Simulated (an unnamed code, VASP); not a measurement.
GaAs: VASP beside the unnamed code

File POSCAR:

```
GaAs
1.0
    0.0407578471      2.8313466659      2.8313466659
    2.8313466659      0.0407578471      2.8313466659
    2.8313466659      2.8313466659      0.0407578471
Ga As
1 1
Direct
    0.0009752656      0.0009752656      0.0009752656
    0.2490247344      0.2490247344      0.2490247344
```

INCAR.step1

```
  ALGO = Normal
  EDIFF = 1E-5
  ENCUT = 520
  GGA = PE
  ISIF = 2
  ISMEAR = 0
  KPAR = 4
  LASPH = True
  LCHARG = False
  LREAL = False
  LWAVE = True
  NBANDS = 16
  NELM = 80
  PREC = Accurate
  SIGMA = 0.01
```

The input INCAR.step2:

```
  ALGO = Normal
  EDIFF = 1E-6
  ENCUT = 520
  GGA = PE
  HFSCREEN = 0.2079
  ISIF = 2
  ISMEAR = 0
  ISTART = 1
  KPAR = 4
  LASPH = True
  LCHARG = False
  LHFCALC = True
  LREAL = False
  LWAVE = False
  NBANDS = 16
  NELM = 80
  PREC = Accurate
  PRECFOCK = Normal
  SIGMA = 0.01
```

Contents of KPOINTS:

```
k-points
0
Gamma
  6 6 6
```

Input for the unnamed code:

```yaml
crystal:
  lattice:
    - [0.0407578471, 2.8313466659, 2.8313466659]
    - [2.8313466659, 0.0407578471, 2.8313466659]
    - [2.8313466659, 2.8313466659, 0.0407578471]
  atoms:
    - { symbol: Ga, position: [0.0009752656, 0.0009752656, 0.0009752656] }
    - { symbol: As, position: [0.2490247344, 0.2490247344, 0.2490247344] }
kpoints:
  mp_grid: { grid: [6, 6, 6] }
  band_path:
    path:
      - [0.0, 0.0, 0.0]
      - [-0.5, -0.5, 0.0]
      - [-0.375, -0.375, 0.25]
      - [-0.375, 0.0, 0.375]
      - [0.0, 0.0, 0.5]
      - [-0.5, -0.25, 0.25]
    npoints: 1
hamiltonian:
  xc: hse06
scf:
  occupations: { method: fixed }
  n_extra_bands: 4
output:
  forces: true
  stress: true
  eigenvalues: true
```

Change from the starting cell: epitaxial_111 strain -1.5%.

Alike in both runs: task single point; functional HSE06; k mesh 6 × 6 × 6; no spin polarisation.

|  | VASP | unnamed code |
| --- | --- | --- |
| version | VASP 6.6.1 | unnamed code |
| potentials or method | VASP PAW PBE potentials, release 64 (Ga_d, As) | plane waves, PAW |
| plane-wave cutoff (eV) | 520 | 420 |
| occupations | gaussian, width 0.01 eV | fixed |
| valence electrons in the cell | 18 | 28 |

VASP gave:

- gap on the k mesh at the Fermi level (eV): 1.48
- pressure (GPa): 2.4
- traceless stress, the component that is largest in VASP (GPa): -0.92
- rms of the force components (eV/Å): 0.002

Question: What did the unnamed code give for the same quantities?

Answer: gap on the k mesh at the Fermi level (eV): 1.48; pressure (GPa): 2.5; traceless stress, the component that is largest in VASP (GPa): -0.92; rms of the force components (eV/Å): 0.003.

Atom by atom the forces differ by 0.002 eV/Å (rms over components). VASP's potentials hold 18 valence electrons a cell and the unnamed code's 28, so a difference there can come from the potentials and not from the codes. The unnamed code's warnings: stress exchange threshold loose, stress scf threshold loose.
